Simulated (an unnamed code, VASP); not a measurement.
**Pt in VASP and in the unnamed code**

INCAR

```
SYSTEM = Pt
  ALGO = Fast
  EDIFF = 1E-6
  ENCUT = 520
  GGA = PE
  ISIF = 2
  ISMEAR = 0
  LASPH = .TRUE.
  LCHARG = .TRUE.
  LELF = .TRUE.
  LREAL = .FALSE.
  LVHAR = .TRUE.
  LWAVE = .FALSE.
  NBANDS = 11
  NELM = 100
  PREC = Accurate
  SIGMA = 0.15
```

Contents of KPOINTS:

```
k-points
0
G
  20 20 20
  0 0 0
```

The input POSCAR:

```
Pt
1.0
    0.1984964712      2.1437618884      2.1437618884
    2.1437618884      0.1984964712      2.1437618884
    2.1437618884      2.1437618884      0.1984964712
Pt
1
Direct
    0.0000000000      0.0000000000      0.0000000000
```

Input for the unnamed code:

```yaml
crystal:
  lattice:
    - [0.1984964712, 2.1437618884, 2.1437618884]
    - [2.1437618884, 0.1984964712, 2.1437618884]
    - [2.1437618884, 2.1437618884, 0.1984964712]
  atoms:
    - { symbol: Pt, position: [0.0, 0.0, 0.0] }
basis:
  ecutwfc: 420
kpoints:
  mp_grid: { grid: [20, 20, 20] }
hamiltonian:
  xc: pbe
  pseudopotentials: { kind: paw, paw: { folder: soft_1 } }
scf:
  occupations: { method: gaussian, width: 0.15 }
output:
  forces: true
  stress: true
  eigenvalues: true
```

Change from the starting cell: equal engineering shear yz, xz and xy +0.1000, equal normal strain along x, y and z +0.0300.

Alike in both runs: task single point; functional PBE; k mesh 20 × 20 × 20; occupations gaussian, width 0.15 eV; no spin polarisation.

```csv
,VASP,unnamed code
version,VASP 6.6.1,unnamed code
potentials or method,"VASP PAW PBE potentials, release 64 (Pt)","scalar-relativistic, plane waves, PAW"
plane-wave cutoff (eV),520,420
valence electrons in the cell,10,18
```

```tsv
	VASP	unnamed code	unnamed code less VASP
gap on the k mesh at the Fermi level (eV)	none	none	-
pressure (GPa)	-12.0	-11.6	+0.36
traceless stress, the component that is largest in VASP (GPa)	-4.37	-4.37	0.000
```

A gap of «none» marks a metal or a gap that the smearing closes. VASP's potentials hold 10 valence electrons a cell and the unnamed code's 18, so a difference there can come from the potentials and not from the codes.

Spin-orbit coupling is off throughout.

Cost of the runs:

|  | VASP | unnamed code |
| --- | --- | --- |
| wall time | not given | 20 s |
| run on | 1 core | 1 thread |
| processor | Intel Xeon Platinum 8259CL (Skylake/Cascade Lake) | Arm Neoverse N1 |
| launch command | `mpirun -np 1 vasp_std > vasp.out` | `dft run input.yaml --threads 1 --pin off --max-ram 2048MiB --backend cpu --events-out ev --progress --plain --runs-dir out` |

Each run was timed once on a shared host, so it is rough. A run may also have computed things that aren't shown. The unnamed code was a development build.
